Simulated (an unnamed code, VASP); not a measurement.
**Be2C: VASP beside the unnamed code**

```
C Be
1.0
     0.00000    2.16500    2.16500
     2.16500    0.00000    2.16500
     2.16500    2.16500    0.00000
C Be
1 2
Direct
  0.00000 0.00000 0.00000
  0.75000 0.75000 0.75000
  0.25000 0.25000 0.25000
```

Alike in both runs: functional LDA; k mesh 11 × 11 × 11; occupations fermi-dirac, width 0.05 eV; no spin polarisation.

|  | VASP | unnamed code |
| --- | --- | --- |
| version | VASP 6.6.1 | unnamed code |
| potentials or method | VASP PAW LDA potentials, release 64 (C, Be) | unnamed-code PAW |
| plane-wave cutoff (eV) | 600 | 420 |
| valence electrons in the cell | 8 | 8 |
| task | single point | band structure |

```csv
,VASP,unnamed code,unnamed code less VASP
gap on the k mesh at the Fermi level (eV),1.27,1.28,+0.008
least direct gap on the mesh (eV),4.02,4.03,+0.006
pressure (GPa),-8.2,-8.7,-0.44
```

LDA's correlation is that of Perdew and Zunger in VASP and of Perdew and Wang (1992) in the unnamed code.

Noted on the unnamed code's run: the k mesh misses the band edges, so the gap on the mesh is wider than the one along the path.

How long it took:

|  | VASP | unnamed code |
| --- | --- | --- |
| wall time | not given | 0.94 s |
| run on | 1 core | 2 threads |
| processor | Intel Xeon 8259CL | AMD EPYC 7B13 (Zen 3) |
| launch command | `mpirun -np 1 vasp_std > vasp.out` | `dft run input.yaml --threads 2 --pin off --max-ram 5632MiB --backend cpu --events-out ev --progress --plain --runs-dir out` |

Each time is that of a single run on a host shared with other jobs, which can slow it. A run may also have computed things that aren't shown. The unnamed code was a development build.
